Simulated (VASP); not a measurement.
# C (C2/m) in VASP: notebook

Runs on C. Level: PBEsol+D3(BJ). Tasks: single point.

Program: VASP 6.6.1. These are calculated values, not measurements. Logs are shortened: lines on timing, memory, paths and dates and some standing lists are left out, and cuts for length are marked.

## (1) The cell of the first run

It takes space group C2/m (No. 12, monoclinic). The conventional cell has a = 4.258 Å, b = 2.458 Å, c = 3.577 Å, α = 90.00°, β = 113.38°, γ = 90.00°. Within 1.8 Å of C (site symmetry m) lie 3 C at 1.36 to 1.54 Å.

## (2) Single point, PBEsol+D3(BJ) (atoms displaced along a vibrational mode)

INCAR

```
PREC = Accurate
ENCUT = 520
EDIFF = 1E-6
ISMEAR = 0
SIGMA = 0.05
LREAL = False
LASPH = True
NELM = 100
ALGO = Normal
ISIF = 2
LWAVE = False
LCHARG = False
GGA = PS
IVDW = 12
NBANDS = 11
```

KPOINTS

```
regular mesh
0
Gamma
  15 15 15
```

POSCAR

```
C
1.0
    1.2290461105      0.7095901028      3.2829684898
   -1.2290461105      0.7095901028      3.2829684898
    0.0000000000     -1.4191802055      3.2829684898
C
2
Direct
    0.1806762592      0.1806762592      0.1383983302
    0.8193237408      0.8193237408      0.8616016698
```

Potentials or basis: VASP PAW PBE potentials, release 64 (C).

The run is started by

```
$ cat potpaw_PBE.64/C/POTCAR > POTCAR
$ mpirun -np 1 vasp_std > vasp.out
```

OUTCAR:

```text
PREC = Accurate
   ENCUT = 520
   EDIFF = 1E-6
   ISMEAR = 0
   LREAL = False
   LASPH = True
   NELM = 100
   ISIF = 2
   GGA = PS
   IVDW = 12
 IVDW          = 12

 ion  position               nearest neighbor table
   1  0.181  0.181  0.138-   2 1.36   2 1.36   2 1.54
   2  0.819  0.819  0.862-   1 1.36   1 1.36   1 1.54

  LATTYP: Found a trigonal (rhomboedric) cell.
 ALAT       =     3.5765842029
 COS(alpha) =     0.7638274378

  Lattice vectors:

 A1 = (   1.2290461105,   0.7095901028,   3.2829684898)
 A2 = (  -1.2290461105,   0.7095901028,   3.2829684898)
 A3 = (   0.0000000000,  -1.4191802055,   3.2829684898)

Analysis of symmetry for initial positions (statically):
=====================================================================
 Subroutine PRICEL returns:
 Original cell was already a primitive cell.

 Routine SETGRP: Setting up the symmetry group for a
 trigonal (rhombohedral) supercell.

 Subroutine GETGRP returns: Found  4 space group operations
 (whereof  4 operations were pure point group operations)
 out of a pool of 12 trial point group operations.

The static configuration has the point symmetry C_2h.

Analysis of symmetry for dynamics (positions and initial velocities):
=====================================================================
 Subroutine PRICEL returns:
 Original cell was already a primitive cell.

 Routine SETGRP: Setting up the symmetry group for a
 trigonal (rhombohedral) supercell.

 Subroutine GETGRP returns: Found  4 space group operations
 (whereof  4 operations were pure point group operations)
 out of a pool of 12 trial point group operations.

The dynamic configuration has the point symmetry C_2h.

 Subroutine INISYM returns: Found  4 space group operations
 (whereof  4 operations are pure point group operations),
 and found     1 'primitive' translations

----------------------------------------------------------------------------------------

                                     Primitive cell

  volume of cell :      17.1788

  direct lattice vectors                    reciprocal lattice vectors
     1.229046110  0.709590103  3.282968490     0.406819562  0.234877383  0.101534125
    -1.229046110  0.709590103  3.282968490    -0.406819562  0.234877383  0.101534125
     0.000000000 -1.419180206  3.282968490     0.000000000 -0.469754767  0.101534125

  length of vectors
     3.576584203  3.576584203  3.576584203     0.480602455  0.480602455  0.480602455

  position of ions in fractional coordinates (direct lattice)
     0.180676259  0.180676259  0.138398330
     0.819323741  0.819323741  0.861601670

  ion indices of the primitive-cell ions
   primitive index   ion index
                 1           1
                 2           2

----------------------------------------------------------------------------------------

 KPOINTS: regular mesh

Automatic generation of k-mesh.
 Grid dimensions read from file:
 generate k-points for:   15   15   15

 Generating k-lattice:

  Cartesian coordinates                     Fractional coordinates (reciprocal lattice)
     0.027121304  0.015658492  0.006768942     0.066666667  0.000000000  0.000000000
    -0.027121304  0.015658492  0.006768942     0.000000000  0.066666667  0.000000000
     0.000000000 -0.031316984  0.006768942     0.000000000  0.000000000  0.066666667

  Length of vectors
     0.032040164  0.032040164  0.032040164

  Shift w.r.t. Gamma in fractional coordinates (k-lattice)
     0.000000000  0.000000000  0.000000000

 Subroutine IBZKPT returns following result:
 ===========================================

 Found    904 irreducible k-points:

 Following reciprocal coordinates:
            Coordinates               Weight
  0.000000  0.000000  0.000000      1.000000
  0.066667  0.000000  0.000000      4.000000
  0.000000  0.000000  0.066667      2.000000
  0.133333 -0.000000  0.000000      4.000000
  0.000000  0.000000  0.133333      2.000000
  0.200000  0.000000 -0.000000      4.000000
[... 16 lines left out ...]
  0.066667 -0.000000  0.200000      4.000000
  0.266667  0.066667 -0.000000      4.000000
 [... further k-points ...]
   k-points           NKPTS =    904   k-points in BZ     NKDIM =    904   number of bands    NBANDS=     11
   number of dos      NEDOS =    301   number of ions     NIONS =      2
   total plane-waves  NPLWV =  21952
   dimension x,y,z NGX =    28 NGY =   28 NGZ =   28
   dimension x,y,z NGXF=    56 NGYF=   56 NGZF=   56
   ions per type =               2
   NGX,Y,Z   is equivalent  to a cutoff of  13.01, 13.01, 13.01 a.u.
   NGXF,Y,Z  is equivalent  to a cutoff of  26.03, 26.03, 26.03 a.u.
 SYSTEM =  unknown system
   PREC   = accura    normal or accurate (medium, high low for compatibility)
   ISTART =      0    job   : 0-new  1-cont  2-samecut
   ICHARG =      2    charge: 1-file 2-atom 10-const
   ISPIN  =      1    spin polarized calculation?
   LNONCOLLINEAR =      F non collinear calculations
   LSORBIT =      F    spin-orbit coupling
   LASPH  =      T    aspherical Exc in radial PAW
   ENCUT  =  520.0 eV  38.22 Ry    6.18 a.u.   6.65  6.65  6.65*2*pi/ulx,y,z
   NELM   =    100;   NELMIN=  2; NELMDL= -5     # of ELM steps
   EDIFF  = 0.1E-05   stopping-criterion for ELM
   LREAL  =      F    real-space projection
   EDIFFG = 0.1E-04   stopping-criterion for IOM
   NSW    =      0    number of steps for IOM
   IBRION =     -1    ionic relax: 0-MD 1-quasi-New 2-CG
   NFREE  =      0    steps in history (QN), initial steepest desc. (CG)
   ISIF   =      2    stress and relaxation
   ISYM   =      2    0-nonsym 1-usesym 2-fastsym
   POTIM  = 0.5000    time-step for ionic-motion
   TEBEG  =    0.0;   TEEND  =   0.0 temperature during run
   PSTRESS=    0.0 pullay stress
   NELECT =       8.0000    total number of electrons
   NUPDOWN=      -1.0000    fix difference up-down
   EMIN   =  10.00;   EMAX   =-10.00  energy-range for DOS
   EFERMI =   0.00;   METHOD = LEGACY
   ISMEAR =     0;   SIGMA  =   0.05  broadening in eV -4-tet -1-fermi 0-gaus
   EFERMI_NEDOS =   21; number of points for ismear=-14 and -15
   IALGO  =     38    algorithm
   IMIX   =      4    mixing-type and parameters
     AMIX     =   0.40;   BMIX     =  1.00
     AMIX_MAG =   1.60;   BMIX_MAG =  1.00
  volume/ion in A,a.u.               =       8.59        57.96
  Fermi-wavevector in a.u.,A,eV,Ry     =   1.268938  2.397944 21.908137  1.610203
  Thomas-Fermi vector in A             =   2.402006
   LORBIT       =      0    0 simple, 1 ext, 2 COOP (PROOUT), +10 PAW based schemes
   GGA     = PS    functional components
   LHFCALC =     F    Hartree Fock is set to
   AEXX    =    0.0000 exact exchange contribution
   IVDW    =    12    specifies the selected vdW correction
   LEPSILON=     F    determine dielectric tensor
   LRPA    =     F    only Hartree local field effects (RPA)
 non-spin polarized calculation
 Gauss-broadening in eV      SIGMA  =   0.05
  energy-cutoff  :      520.00
  volume of cell :       17.18
 maximum number of plane-waves:       476
   NGX = 13   NGY = 13   NGZ = 13

 number of electron       8.0000000 magnetization

 Free energy of the ion-electron system (eV)
  ---------------------------------------------------
  ext. energy  EPLUGINS =         0.00000000
  ---------------------------------------------------
  free energy    TOTEN  =       -18.92303508 eV

  energy without entropy =      -18.92303508  energy(sigma->0) =      -18.92303508

 E-fermi :   4.8551     XC(G=0): -10.7075

 val. band max:        4.6450300992   @ k =  -0.1333   0.4667   0.1333
 cond. band min:       5.0687319723   @ k =   0.2000  -0.1333  -0.4667
 fundamental gap:      0.4237018731
 Fermi energy:         4.8550594677

 k-point     1 :       0.0000    0.0000    0.0000
  band No.  band energies     occupation
      1     -14.8900      2.00000
      2      -1.6994      2.00000
      3       0.1248      2.00000
      4       3.8206      2.00000
      5       9.0557      0.00000
      6      10.9062      0.00000
      7      15.6567      0.00000
      8      16.3998      0.00000
      9      17.8678      0.00000
     10      27.2623      0.00000
     11      30.5815      0.00000

 k-point     2 :       0.0667    0.0000    0.0000
  band No.  band energies     occupation
      1     -14.7832      2.00000
      2      -1.5895      2.00000
      3      -0.1710      2.00000
      4       3.4515      2.00000
      5       9.2051      0.00000
      6      11.2277      0.00000
      7      15.7935      0.00000
      8      16.0111      0.00000
      9      18.0723      0.00000
     10      27.6502      0.00000
     11      29.7826      0.00000

 k-point     3 :       0.0000    0.0000    0.0667
  band No.  band energies     occupation
      1     -14.7806      2.00000
      2      -1.5992      2.00000
      3      -0.0210      2.00000
      4       3.1942      2.00000
      5       9.1873      0.00000
      6      11.2655      0.00000
      7      16.0343      0.00000
      8      16.0803      0.00000
      9      17.9765      0.00000
     10      27.5981      0.00000
     11      29.2467      0.00000

 k-point     4 :       0.1333   -0.0000    0.0000
  band No.  band energies     occupation
      1     -14.4635      2.00000
      2      -1.2603      2.00000
      3      -0.9917      2.00000
      4       2.5607      2.00000
      5       9.6583      0.00000
      6      11.8824      0.00000
      7      14.8338      0.00000
      8      16.3932      0.00000
      9      18.7023      0.00000
     10      27.7935      0.00000
     11      28.6774      0.00000
[... 239 lines left out ...]
 k-point    22 :      -0.2000   -0.0000   -0.0667
  band No.  band energies     occupation
      1     -14.1367      2.00000
      2      -1.8193      2.00000
      3      -1.0250      2.00000
      4       1.9920      2.00000
      5      10.3603      0.00000
      6      12.4989      0.00000
      7      13.7287      0.00000
      8      16.5246      0.00000
      9      19.4654      0.00000
     10      26.2848      0.00000
     11      29.1787      0.00000

 k-point    23 :       0.0667   -0.0000    0.2000
  band No.  band energies     occupation
      1     -14.1162      2.00000
      2      -1.1055      2.00000
      3      -0.9397      2.00000
      4       0.7251      2.00000
      5      10.2827      0.00000
      6      12.3602      0.00000
      7      14.3146      0.00000
      8      17.4070      0.00000
      9      19.3583      0.00000
     10      25.1927      0.00000
     11      28.7155      0.00000

 k-point    24 :       0.2667    0.0667   -0.0000
  band No.  band energies     occupation
      1     -13.4859      2.00000
      2      -2.8134      2.00000
      3      -0.4607      2.00000
      4       0.4899      2.00000
      5      11.2385      0.00000
      6      12.3984      0.00000
      7      12.7898      0.00000
      8      17.9699      0.00000
      9      20.6883      0.00000
     10      23.7899      0.00000
     11      28.1348      0.00000

 [... further k-points ...]

------------------------ aborting loop because EDIFF is reached ----------------------------------------

 Edisp (eV)   -0.22558

 E8    (eV) :    -0.1097

  FORCE on cell =-STRESS in cart. coord.  units (eV):
  Direction    XX          YY          ZZ          XY          YZ          ZX
  --------------------------------------------------------------------------------------
  -------------------------------------------------------------------------------------
  Total       2.49095    -0.36903    -0.00002     0.00000     0.00426     0.00000
  in kB     232.31794   -34.41748    -0.00140     0.00000     0.39758     0.00000
  external pressure =       65.97 kB  Pullay stress =        0.00 kB

 VOLUME and BASIS-vectors are now :
 -----------------------------------------------------------------------------
  energy-cutoff  :      520.00
  volume of cell :       17.18
      direct lattice vectors                 reciprocal lattice vectors
     1.229046110  0.709590103  3.282968490     0.406819562  0.234877383  0.101534125
    -1.229046110  0.709590103  3.282968490    -0.406819562  0.234877383  0.101534125
     0.000000000 -1.419180206  3.282968490     0.000000000 -0.469754767  0.101534125

 POSITION                                       TOTAL-FORCE (eV/Angst)
 -----------------------------------------------------------------------------------
      0.00000      0.06000      1.64067         0.000000     -5.620297      0.006344
      0.00000     -0.06000      8.20824         0.000000      5.620297     -0.006344
 -----------------------------------------------------------------------------------
    total drift:                                0.000000     -0.000000      0.000000

  FREE ENERGIE OF THE ION-ELECTRON SYSTEM (eV)
  ---------------------------------------------------
  free  energy   TOTEN  =       -19.1486117168 eV

  energy  without entropy=      -19.1486117168  energy(sigma->0) =      -19.14861172
```

Run time: 91 s. Hardware: 1 thread of Intel Xeon 6975P-C (Granite Rapids), shared host; peak memory 0.27 GiB.

What came out:

```
Free energy                : -19.1486 eV
Pressure                   : 6.6 GPa
Largest force              : 5.620 eV/Å
Dispersion energy per atom : -0.113 eV
```

Forces in eV/Å, atoms in the order of the input:
```
C    0.000 -5.620  0.006
C    0.000  5.620 -0.006
```

Stress tensor (GPa, compression positive):
```
23.23  0.00  0.00
 0.00 -3.44  0.04
 0.00  0.04  0.00
```

Caveat: the cell differs from its parent crystal (atoms displaced along a vibrational mode); the stress differs along the axes, from -3 to 23 GPa; the PAW data sets were made with another functional, which shifts forces and pressure a little.

## (3) Single point, PBEsol+D3(BJ) (atoms displaced along several vibrational modes)

INCAR

```
PREC = Accurate
ENCUT = 520
EDIFF = 1E-6
ISMEAR = 0
SIGMA = 0.05
LREAL = False
LASPH = True
NELM = 60
ALGO = Normal
ISIF = 2
LWAVE = False
LCHARG = True
GGA = PS
IVDW = 12
LELF = True
LVHAR = True
NBANDS = 11
```

KPOINTS

```
Automatic mesh
0
Gamma
  15 15 15
```

POSCAR

```
C
1.0
    1.2290461105      0.7095901028      3.2829684898
   -1.2290461105      0.7095901028      3.2829684898
    0.0000000000     -1.4191802055      3.2829684898
C
2
Direct
    0.1539698891      0.1539698891      0.1821551751
    0.8460301109      0.8460301109      0.8178448249
```

Potentials or basis: VASP PAW PBE potentials, release 64 (C).

The run is started by

```
$ cat potpaw_PBE.64/C/POTCAR > POTCAR
$ mpirun -np 1 vasp_std > vasp.out
```

Run time: 94 s. Hardware: 1 thread of Intel Xeon 6975P-C (Granite Rapids), shared host; peak memory 0.27 GiB.

The run converged. Its results:

```
Free energy                : -19.2858 eV
Pressure                   : 3.7 GPa
Largest force              : 4.919 eV/Å
Dispersion energy per atom : -0.113 eV
```

Forces on the atoms (eV/Å):
```
C    0.000  4.816  1.002
C    0.000 -4.816 -1.002
```

Stress tensor (GPa, compression positive):
```
-4.45  0.00  0.00
 0.00 16.39 -2.92
 0.00 -2.92 -0.73
```

Caveat: the cell differs from its parent crystal (atoms displaced along several vibrational modes); the stress differs along the axes, from -4 to 16 GPa; the PAW data sets were made with another functional, which shifts forces and pressure a little.
